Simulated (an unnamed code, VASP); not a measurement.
# One calculation of MgZnO4, two programs

```xyz
6
Lattice="3.2516 0.0000 0.0000 0.0000 3.2516 0.0000 0.0000 0.0000 5.4857" Properties=species:S:1:pos:R:3 pbc="T T T"
Mg    0.0000    0.0000    0.0000
Zn    1.6258    1.6258    2.7429
O     0.0000    0.0000    3.2988
O     1.6258    1.6258    0.5621
O     1.6258    1.6258    4.9236
O     0.0000    0.0000    2.1870
```

Change from the starting cell: species swapped into the PrDyC4 type (P4/mmm, No. 123).

Alike in both runs: task relaxation of cell and atoms; functional PBE; k mesh 6 × 6 × 4; occupations gaussian, width 0.1 eV; no spin polarisation.

```csv
,VASP,unnamed code
version,VASP 6.6.1,unnamed code
potentials or method,"VASP PAW PBE potentials, release 64 (Mg, Zn, O)","scalar-relativistic, plane waves, PAW"
plane-wave cutoff (eV),600,420
valence electrons in the cell,38,46
```

|  | VASP | unnamed code | unnamed code less VASP |
| --- | --- | --- | --- |
| gap on the k mesh at the Fermi level, each at its own relaxed structure (eV) | 0.72 | 0.89 | +0.168 |
| relaxed volume (Å³/atom) | 10.39 | 12.22 | +1.828 |
| relaxed length of the cell vector where the two differ most in proportion (Å) | 7.401 | 8.764 | +1.3622 |

One of these differences is far larger than is usual between the two programs; its cause wasn't traced. VASP's potentials hold 38 valence electrons a cell and the unnamed code's 46, so a difference there can come from the potentials and not from the codes.

Noted on VASP's run: the standard files for N, O and F lose accuracy on very short bonds.

Time and hardware:

- unnamed code: 89 s of wall time on 1 thread of an Intel Xeon Platinum 8488C (Sapphire Rapids), started by `dft run input.yaml --threads 1 --pin off --max-ram 2560MiB --backend cpu --events-out ev --progress --plain --runs-dir out`.

Each time is that of a single run on a host shared with other jobs, which can slow it. The unnamed code's time covers its whole relaxation, of 22 steps. The unnamed code was a development build.
